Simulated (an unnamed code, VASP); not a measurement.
GaN in VASP and in the unnamed code

File INCAR:

```
ALGO = Normal
EDIFF = 1E-6
ENCUT = 520
ISIF = 2
ISMEAR = 0
LASPH = True
LCHARG = False
LREAL = False
LWAVE = False
NBANDS = 46
NELM = 100
PREC = Accurate
SIGMA = 0.05
```

The input KPOINTS:

```
k-points
0
Gamma
  6 6 6
```

POSCAR

```
GaN
1.0
    4.4398565663      0.0191241885     -0.2047514973
   -0.0191241885     -4.5080441796     -0.1123816746
    0.2047514973     -0.1123816746     -4.5010002746
Ga N
4 4
Direct
   -0.0024730636      0.5620411241      0.4452093680
    0.5463016406     -0.0257104903      0.5649738321
    0.4118874625      0.5377423259      0.0383447974
    0.0009935085     -0.0000165680      0.0395389651
    0.7542095879      0.8059213233      0.6265622290
    0.3481103975      0.1460130175      0.7108496792
    0.1709161265      0.7563888251      0.3630936166
    0.7700543401      0.2176204423      0.2114275124
```

Input for the unnamed code:

```yaml
crystal:
  lattice:
    - [4.4398565663, 0.0191241885, -0.2047514973]
    - [-0.0191241885, -4.5080441796, -0.1123816746]
    - [0.2047514973, -0.1123816746, -4.5010002746]
  atoms:
    - { symbol: Ga, position: [-0.0024730636, 0.5620411241, 0.445209368] }
    - { symbol: Ga, position: [0.5463016406, -0.0257104903, 0.5649738321] }
    - { symbol: Ga, position: [0.4118874625, 0.5377423259, 0.0383447974] }
    - { symbol: Ga, position: [0.0009935085, -1.6568e-05, 0.0395389651] }
    - { symbol: "N", position: [0.7542095879, 0.8059213233, 0.626562229] }
    - { symbol: "N", position: [0.3481103975, 0.1460130175, 0.7108496792] }
    - { symbol: "N", position: [0.1709161265, 0.7563888251, 0.3630936166] }
    - { symbol: "N", position: [0.7700543401, 0.2176204423, 0.2114275124] }
basis:
  ecutwfc: 420
  precision: f64
kpoints:
  mp_grid: { grid: [6, 6, 6] }
hamiltonian:
  xc: lda
scf:
  occupations: { method: gaussian, width: 0.05 }
  eigensolver: { kind: davidson }
output:
  forces: true
  eigenvalues: true
  stress: true
```

Alike in both runs: task single point; functional LDA; k mesh 6 × 6 × 6; occupations gaussian, width 0.05 eV; no spin polarisation.

|  | VASP | unnamed code |
| --- | --- | --- |
| version | VASP 6.6.1 | unnamed code |
| potentials or method | VASP PAW LDA potentials, release 64 (Ga_d, N), cutoff 520 eV | scalar-relativistic, plane waves, PAW |
| valence electrons in the cell | 72 | 72 |

The unnamed code gave:

- gap on the k mesh at the Fermi level (eV): 0.17
- rms of the force components (eV/Å): 28.057

**Question.** What did VASP give for the same quantities?

**Answer.** gap on the k mesh at the Fermi level (eV): 0.19; rms of the force components (eV/Å): 30.445.

LDA's correlation is that of Perdew and Zunger in VASP and of Perdew and Wang (1992) in the unnamed code. Atom by atom the forces differ by 2.629 eV/Å (rms over components).

How long it took:

- unnamed code: 13 s of wall time on 2 threads of an AMD EPYC 9R45 (Zen 5), started by `dft run input.yaml --threads 2 --pin off --max-ram 5120MiB --backend cpu --events-out ev --progress --plain --runs-dir out`.

Each time is that of a single run on a host shared with other jobs, which can slow it. A time includes anything else that the run computed. The unnamed code was a development build. These times show the scale of the cost.
